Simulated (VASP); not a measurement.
# NiPdO2 (P1) in VASP: further runs

The runs below take NiPdO2 through single point, with r2SCAN.

Everything below comes from runs of VASP 6.6.1. Logs are shortened: lines on timing, memory, paths and dates and some standing lists are left out, and cuts for length are marked.

**1. The cell of the first run**

The typed cell holds 4 atoms: a = 2.823 Å, b = 2.827 Å, c = 6.088 Å, α = 100.19°, β = 103.93°, γ = 62.76°.

**2. Single point, r2SCAN, collinear spin, ferromagnetic start**

File POSCAR:

```
NiPdO2
1.0
    1.4685980000      2.4107240000     -0.0211510000
   -1.4720150000      2.4126980000      0.0700000000
   -0.1898140000     -1.5487250000      5.8850520000
Pd Ni O
1 1 2
Direct
    0.9915960000      0.1296650000      0.0284840000
    0.4889510000      0.5595920000      0.5154470000
    0.0928040000      0.1001970000      0.3304760000
    0.9028830000      0.8367810000      0.6493420000
```

File INCAR.step1:

```
SYSTEM = NiPdO2
ALGO = Normal
EDIFF = 1E-4
ENCUT = 520
GGA = PE
ISMEAR = -1
ISPIN = 2
LASPH = .True.
LCHARG = .False.
LMAXMIX = 4
LREAL = .False.
LWAVE = .True.
MAGMOM = 0 -0.9 0 0
NBANDS = 28
NELM = 150
PREC = Accurate
SIGMA = 0.0245
```

File INCAR.step2:

```
SYSTEM = NiPdO2
ALGO = Normal
EDIFF = 1E-6
ENCUT = 520
ISIF = 2
ISMEAR = -1
ISPIN = 2
ISTART = 1
LASPH = .True.
LCHARG = .False.
LMAXMIX = 4
LMIXTAU = .True.
LORBIT = 11
LREAL = .False.
LWAVE = .False.
MAGMOM = 0 -0.9 0 0
METAGGA = R2SCAN
NBANDS = 28
NELM = 150
PREC = Accurate
SIGMA = 0.0245
```

File KPOINTS:

```
Automatic mesh
0
Gamma
  7 7 3
  0.5 0.5 0.5
```

Potentials or basis: VASP PAW PBE potentials, release 64 (Pd, Ni, O).

The run is started by

```
> cat potpaw_PBE.64/Pd/POTCAR potpaw_PBE.64/Ni/POTCAR potpaw_PBE.64/O/POTCAR > POTCAR
> cp INCAR.step1 INCAR
> mpirun -np 1 vasp_std > vasp.out
> cp INCAR.step2 INCAR
> mpirun -np 1 vasp_std > vasp.out
```

OUTCAR:

```text
SYSTEM = NiPdO2
   EDIFF = 1E-6
   ENCUT = 520
   ISIF = 2
   ISMEAR = -1
   ISPIN = 2
   ISTART = 1
   LASPH = .True.
   LORBIT = 11
   LREAL = .False.
   METAGGA = R2SCAN
   NELM = 150
   PREC = Accurate

 ion  position               nearest neighbor table
   1  0.992  0.130  0.028-   3 1.80   4 2.30   2 3.24
   2  0.489  0.560  0.515-   4 1.67   4 1.80   3 1.81   4 2.04   3 2.06   3 2.10   1 3.24
   3  0.093  0.100  0.330-   1 1.80   2 1.81   2 2.06   2 2.10
   4  0.903  0.837  0.649-   2 1.67   2 1.80   2 2.04   1 2.30

  LATTYP: Found a triclinic cell.
 ALAT       =     2.9420260395
 B/A-ratio  =     2.9657670931
 C/A-ratio  =     0.9609571930
 COS(alpha) =     0.0031973581
 COS(beta)  =     0.5217585984
 COS(gamma) =     0.6309043643

  Lattice vectors:

 A1 = (   2.9406130000,  -0.0019740000,  -0.0911510000)
 A2 = (   5.6879950000,   3.2707490000,   5.7515990000)
 A3 = (   1.4720150000,  -2.4126980000,  -0.0700000000)

Analysis of symmetry for initial positions (statically):
=====================================================================
 Subroutine PRICEL returns:
 Original cell was already a primitive cell.

 Routine SETGRP: Setting up the symmetry group for a
 triclinic supercell.

 Subroutine GETGRP returns: Found  1 space group operations
 (whereof  1 operations were pure point group operations)
 out of a pool of  2 trial point group operations.

The static configuration has the point symmetry C_1 .

Analysis of symmetry for dynamics (positions and initial velocities):
=====================================================================
 Subroutine PRICEL returns:
 Original cell was already a primitive cell.

 Routine SETGRP: Setting up the symmetry group for a
 triclinic supercell.

 Subroutine GETGRP returns: Found  1 space group operations
 (whereof  1 operations were pure point group operations)
 out of a pool of  2 trial point group operations.

The dynamic configuration has the point symmetry C_1 .

Analysis of structural, dynamic, and magnetic symmetry:
=====================================================================
 Subroutine PRICEL returns:
 Original cell was already a primitive cell.

 Routine SETGRP: Setting up the symmetry group for a
 triclinic supercell.

 Subroutine GETGRP returns: Found  1 space group operations
 (whereof  1 operations were pure point group operations)
 out of a pool of  2 trial point group operations.

The overall configuration has the point symmetry C_1 .

 Subroutine INISYM returns: Found  1 space group operations
 (whereof  1 operations are pure point group operations),
 and found     1 'primitive' translations

----------------------------------------------------------------------------------------

                                     Primitive cell

  volume of cell :      41.8055

  direct lattice vectors                    reciprocal lattice vectors
     1.468598000  2.410724000 -0.021151000     0.342233954  0.206900920  0.065486834
    -1.472015000  2.412698000  0.070000000    -0.338579293  0.206641695  0.043459951
    -0.189814000 -1.548725000  5.885052000     0.005257242 -0.001714302  0.169640458

  length of vectors
     2.822909431  2.827161085  6.088383654     0.405241403  0.399030695  0.169730558

  position of ions in fractional coordinates (direct lattice)
     0.991596000  0.129665000  0.028484000
     0.488951000  0.559592000  0.515447000
     0.092804000  0.100197000  0.330476000
     0.902883000  0.836781000  0.649342000

  ion indices of the primitive-cell ions
   primitive index   ion index
                 1           1
                 2           2
                 3           3
                 4           4

----------------------------------------------------------------------------------------

 KPOINTS: Automatic mesh

Automatic generation of k-mesh.
 Grid dimensions read from file:
 generate k-points for:    7    7    3

 Generating k-lattice:

  Cartesian coordinates                     Fractional coordinates (reciprocal lattice)
     0.048890565  0.029557274  0.009355262     0.142857143 -0.000000000  0.000000000
    -0.048368470  0.029520242  0.006208564    -0.000000000  0.142857143  0.000000000
     0.001752414 -0.000571434  0.056546819     0.000000000  0.000000000  0.333333333

  Length of vectors
     0.057891629  0.057004385  0.056576853

  Shift w.r.t. Gamma in fractional coordinates (k-lattice)
     0.500000000  0.500000000  0.500000000

 Subroutine IBZKPT returns following result:
 ===========================================

 Found     74 irreducible k-points:

 Following reciprocal coordinates:
            Coordinates               Weight
  0.071429  0.071429  0.166667      2.000000
  0.214286  0.071429  0.166667      2.000000
  0.357143  0.071429  0.166667      2.000000
  0.500000  0.071429  0.166667      2.000000
 -0.357143  0.071429  0.166667      2.000000
 -0.214286  0.071429  0.166667      2.000000
[... 16 lines left out ...]
  0.214286  0.500000  0.166667      2.000000
  0.357143  0.500000  0.166667      2.000000
 [... further k-points ...]
   k-points           NKPTS =     74   k-points in BZ     NKDIM =     74   number of bands    NBANDS=     28
   number of dos      NEDOS =    301   number of ions     NIONS =      4
   total plane-waves  NPLWV =  27648
   dimension x,y,z NGX =    24 NGY =   24 NGZ =   48
   dimension x,y,z NGXF=    48 NGYF=   48 NGZF=   96
   ions per type =               1   1   2
   NGX,Y,Z   is equivalent  to a cutoff of  14.13, 14.11, 13.11 a.u.
   NGXF,Y,Z  is equivalent  to a cutoff of  28.27, 28.23, 26.21 a.u.
 SYSTEM =  NiPdO2
   PREC   = accura    normal or accurate (medium, high low for compatibility)
   ISTART =      1    job   : 0-new  1-cont  2-samecut
   ICHARG =      0    charge: 1-file 2-atom 10-const
   ISPIN  =      2    spin polarized calculation?
   LNONCOLLINEAR =      F non collinear calculations
   LSORBIT =      F    spin-orbit coupling
   LASPH  =      T    aspherical Exc in radial PAW
   ENCUT  =  520.0 eV  38.22 Ry    6.18 a.u.   5.25  5.26 11.32*2*pi/ulx,y,z
   NELM   =    150;   NELMIN=  2; NELMDL=  0     # of ELM steps
   EDIFF  = 0.1E-05   stopping-criterion for ELM
   LREAL  =      F    real-space projection
   EDIFFG = 0.1E-04   stopping-criterion for IOM
   NSW    =      0    number of steps for IOM
   IBRION =     -1    ionic relax: 0-MD 1-quasi-New 2-CG
   NFREE  =      0    steps in history (QN), initial steepest desc. (CG)
   ISIF   =      2    stress and relaxation
   ISYM   =      2    0-nonsym 1-usesym 2-fastsym
   POTIM  = 0.5000    time-step for ionic-motion
   TEBEG  =    0.0;   TEEND  =   0.0 temperature during run
   PSTRESS=    0.0 pullay stress
   NELECT =      32.0000    total number of electrons
   NUPDOWN=      -1.0000    fix difference up-down
   EMIN   =  10.00;   EMAX   =-10.00  energy-range for DOS
   EFERMI =   0.00;   METHOD = LEGACY
   ISMEAR =    -1;   SIGMA  =   0.02  broadening in eV -4-tet -1-fermi 0-gaus
   EFERMI_NEDOS =   21; number of points for ismear=-14 and -15
   IALGO  =     38    algorithm
   IMIX   =      4    mixing-type and parameters
     AMIX     =   0.40;   BMIX     =  1.00
     AMIX_MAG =   1.60;   BMIX_MAG =  1.00
  volume/ion in A,a.u.               =      10.45        70.53
  Fermi-wavevector in a.u.,A,eV,Ry     =   1.497547  2.829953 30.513046  2.242646
  Thomas-Fermi vector in A             =   2.609420
   LORBIT       =     11    0 simple, 1 ext, 2 COOP (PROOUT), +10 PAW based schemes
   METAGGA = R2SCAN    functional components
   LHFCALC =     F    Hartree Fock is set to
   AEXX    =    0.0000 exact exchange contribution
   IVDW    =     0    specifies the selected vdW correction
   LEPSILON=     F    determine dielectric tensor
   LRPA    =     F    only Hartree local field effects (RPA)
 spin polarized calculation
  energy-cutoff  :      520.00
  volume of cell :       41.81
 maximum number of plane-waves:      1136
 NGX is ok and might be reduce to    24
   NGX = 11   NGY = 11   NGZ = 23

 number of electron      32.0000002 magnetization      -0.0001082

 number of electron      32.0000002 magnetization       0.0000939

 Free energy of the ion-electron system (eV)
  ---------------------------------------------------
  ext. energy  EPLUGINS =         0.00000000
  ---------------------------------------------------
  free energy    TOTEN  =       -48.52068958 eV

  energy without entropy =      -48.51606021  energy(sigma->0) =      -48.51837490

 E-fermi :   7.4295     XC(G=0): -13.1145

 val. band max:        7.4256715758   @ k =   0.0714  -0.2143   0.1667
 cond. band min:       7.4481015194   @ k =   0.0714   0.5000   0.1667
 fundamental gap:      0.0224299436
 Fermi energy:         7.4295374162

 spin component 1

 k-point     1 :       0.0714    0.0714    0.1667
  band No.  band energies     occupation
      1     -14.7931      1.00000
      2     -13.1156      1.00000
      3      -1.0006      1.00000
      4       0.2889      1.00000
      5       0.5206      1.00000
      6       2.1056      1.00000
[... 20 lines left out ...]
     27      27.9232      0.00000
     28      28.5685      0.00000

 k-point     2 :       0.2143    0.0714    0.1667
  band No.  band energies     occupation
      1     -14.4659      1.00000
      2     -13.1032      1.00000
      3      -0.7404      1.00000
      4       0.0572      1.00000
      5       0.6512      1.00000
      6       1.7719      1.00000
[... 20 lines left out ...]
     27      27.9553      0.00000
     28      28.5040      0.00000

 k-point     3 :       0.3571    0.0714    0.1667
  band No.  band energies     occupation
      1     -13.8964      1.00000
      2     -13.1061      1.00000
      3      -0.6861      1.00000
      4      -0.0874      1.00000
      5       0.4283      1.00000
      6       1.5041      1.00000
[... 616 lines left out ...]
      3      -0.6291      1.00000
      4      -0.4497      1.00000
      5       0.5770      1.00000
      6       1.0536      1.00000
[... 20 lines left out ...]
     27      25.8041      0.00000
     28      28.8087      0.00000

 k-point    24 :       0.3571    0.5000    0.1667
  band No.  band energies     occupation
      1     -13.3437      1.00000
      2     -13.1565      1.00000
      3      -0.9590      1.00000
      4      -0.1127      1.00000
      5       0.5749      1.00000
      6       1.3548      1.00000
[... 20 lines left out ...]
     27      25.8776      0.00000
     28      27.9710      0.00000

 [... further k-points ...]

 spin component 2

 k-point     1 :       0.0714    0.0714    0.1667
  band No.  band energies     occupation
      1     -14.7931      1.00000
      2     -13.1156      1.00000
      3      -1.0006      1.00000
      4       0.2889      1.00000
      5       0.5207      1.00000
      6       2.1056      1.00000
[... 20 lines left out ...]
     27      27.9232      0.00000
     28      28.5685      0.00000

 k-point     2 :       0.2143    0.0714    0.1667
  band No.  band energies     occupation
      1     -14.4659      1.00000
      2     -13.1032      1.00000
      3      -0.7403      1.00000
      4       0.0572      1.00000
      5       0.6514      1.00000
      6       1.7720      1.00000
[... 20 lines left out ...]
     27      27.9553      0.00000
     28      28.5040      0.00000

 k-point     3 :       0.3571    0.0714    0.1667
  band No.  band energies     occupation
      1     -13.8964      1.00000
      2     -13.1060      1.00000
      3      -0.6861      1.00000
      4      -0.0874      1.00000
      5       0.4284      1.00000
      6       1.5041      1.00000
[... 616 lines left out ...]
      3      -0.6291      1.00000
      4      -0.4497      1.00000
      5       0.5771      1.00000
      6       1.0536      1.00000
[... 20 lines left out ...]
     27      25.8042      0.00000
     28      28.8087      0.00000

 k-point    24 :       0.3571    0.5000    0.1667
  band No.  band energies     occupation
      1     -13.3437      1.00000
      2     -13.1565      1.00000
      3      -0.9590      1.00000
      4      -0.1127      1.00000
      5       0.5750      1.00000
      6       1.3548      1.00000
[... 20 lines left out ...]
     27      25.8776      0.00000
     28      27.9711      0.00000

 [... further k-points ...]
[... 5 lines left out ...]
  --------------------------------------------------------------------------------------
  -------------------------------------------------------------------------------------
  Total        1.8016616      5.6261461      8.8057784      1.0207846      0.1711854      0.9094768
  in kB       69.0478729    215.6195307    337.4775112     39.1211138      6.5606041     34.8552917
  external PRESSURE =     207.3816383 kB  Pullay stress =       0.0000000 kB

 VOLUME and BASIS-vectors are now :
 -----------------------------------------------------------------------------
  energy-cutoff  :      520.00
  volume of cell :       41.81
      direct lattice vectors                 reciprocal lattice vectors
     1.468598000  2.410724000 -0.021151000     0.342233954  0.206900920  0.065486834
    -1.472015000  2.412698000  0.070000000    -0.338579293  0.206641695  0.043459951
    -0.189814000 -1.548725000  5.885052000     0.005257242 -0.001714302  0.169640458

 POSITION                                       TOTAL-FORCE (eV/Angst)
 -----------------------------------------------------------------------------------
      1.25998      2.65919      0.15573         0.637212     -0.500537     -4.224991
     -0.20349      1.73057      3.06226         2.778374     -4.504249     -3.062396
     -0.07393     -0.04635      1.94992        -1.681533      1.440571      3.387864
     -0.02904      3.18985      3.86089        -1.734052      3.564216      3.899523
 -----------------------------------------------------------------------------------
    total drift:                               -0.002741      0.001578     -0.001259

  FREE ENERGIE OF THE ION-ELECTRON SYSTEM (eV)
  ---------------------------------------------------
  free  energy   TOTEN  =       -48.5206895832 eV

  energy  without entropy=      -48.5160602124  energy(sigma->0) =      -48.51837490

 total charge

# of ion       s       p       d       tot
------------------------------------------
    1        0.499   0.452   8.568   9.518
    2        0.504   0.761   8.362   9.627
    3        1.594   3.443   0.000   5.037
    4        1.584   3.478   0.000   5.062
--------------------------------------------------
tot          4.181   8.134  16.929  29.244

 magnetization (x)

# of ion       s       p       d       tot
------------------------------------------
    1       -0.000  -0.000  -0.000  -0.000
    2        0.000   0.000   0.000   0.000
    3        0.000   0.000   0.000   0.000
    4        0.000   0.000   0.000   0.000
--------------------------------------------------
tot          0.000   0.000   0.000   0.000
```

Run time: 15 min. Hardware: 1 thread of AMD EPYC 7R43 (Zen 3), shared host; peak memory 0.27 GiB.

What came out:

* Free energy: -48.5207 eV
* Pressure: 20.7 GPa
* Largest force: 6.114 eV/Å
* Band gap on the k mesh: zero (filled and empty bands overlap)
* Net moment: 0.00 μB per cell
* Valence electrons inside the program's atomic spheres: Pd 9.52; Ni 9.63; O 5.04, 5.06

Forces in eV/Å, atoms in the order of the input:
```
Pd   0.637 -0.501 -4.225
Ni   2.778 -4.504 -3.062
O   -1.682  1.441  3.388
O   -1.734  3.564  3.900
```

Caveat: the k points lie up to 0.36 Å⁻¹ apart; the PAW data sets were made with another functional, which shifts forces and pressure a little; semilocal functionals often make such compounds metallic where correlation or magnetic order opens a gap, which also shifts bond lengths.

**3. Single point, r2SCAN, collinear spin, ferromagnetic start**

POSCAR is that of step 2.

File INCAR.step1:

```
SYSTEM = NiPdO2
ALGO = Normal
EDIFF = 1E-4
ENCUT = 520
GGA = PE
ISMEAR = -1
ISPIN = 2
LASPH = .TRUE.
LCHARG = .FALSE.
LMAXMIX = 4
LREAL = .FALSE.
LWAVE = .TRUE.
MAGMOM = 0 -0.9 0 0
NBANDS = 28
NELM = 150
PREC = Accurate
SIGMA = 0.0245
```

File INCAR.step2:

```
SYSTEM = NiPdO2
ALGO = Normal
EDIFF = 1E-6
ENCUT = 520
ISIF = 2
ISMEAR = -1
ISPIN = 2
ISTART = 1
LASPH = .TRUE.
LCHARG = .FALSE.
LMAXMIX = 4
LMIXTAU = .TRUE.
LORBIT = 11
LREAL = .FALSE.
LWAVE = .FALSE.
MAGMOM = 0 -0.9 0 0
METAGGA = R2SCAN
NBANDS = 28
NELM = 150
PREC = Accurate
SIGMA = 0.0245
```

File KPOINTS:

```
Automatic mesh
0
Gamma
  7 7 3
  0 0 0.5
```

Potentials or basis: VASP PAW PBE potentials, release 64 (Pd, Ni, O).

The run is started by

```
> cat potpaw_PBE.64/Pd/POTCAR potpaw_PBE.64/Ni/POTCAR potpaw_PBE.64/O/POTCAR > POTCAR
> cp INCAR.step1 INCAR
> mpirun -np 1 vasp_std > vasp.out
> cp INCAR.step2 INCAR
> mpirun -np 1 vasp_std > vasp.out
```

Run time: 14 min. Hardware: 1 thread of AMD EPYC 7R43 (Zen 3), shared host; peak memory 0.27 GiB.

The run converged. Its results:

| Item | Value |
| --- | --- |
| Free energy | -48.5421 eV |
| Pressure | 20.8 GPa |
| Largest force | 6.162 eV/Å |
| Band gap on the k mesh | zero (filled and empty bands overlap) |
| Net moment | 0.00 μB per cell |
| Valence electrons inside the program's atomic spheres | Pd 9.51; Ni 9.63; O 5.04, 5.06 |

Forces on the atoms (eV/Å):
```
Pd   0.636 -0.520 -4.256
Ni   2.820 -4.555 -3.045
O   -1.699  1.494  3.421
O   -1.757  3.580  3.880
```

Stress tensor (GPa, compression positive):
```
 7.21  3.66  3.47
 3.66 20.88  0.65
 3.47  0.65 34.46
```

Levels at points of the mesh, in eV from the Fermi level:
Spin up:
```
           k point  band 13  band 14  band 15  band 16  band 17  band 18  band 19  band 20
(0.00, 0.00, 0.50)    -2.25    -1.73    -0.68    -0.45     0.86     1.29     3.73     6.12
```
Spin down:
```tsv
k point	band 14	band 15	band 16	band 17	band 18	band 19
(0.00, 0.00, 0.50)	-1.73	-0.68	-0.45	0.86	1.28	3.73
```

Caveat: the k points lie up to 0.36 Å⁻¹ apart; the PAW data sets were made with another functional, which shifts forces and pressure a little; semilocal functionals often make such compounds metallic where correlation or magnetic order opens a gap, which also shifts bond lengths. With open d or f shells a metallic result of r2SCAN can be an artefact of self-interaction; +U or a hybrid may open a gap.
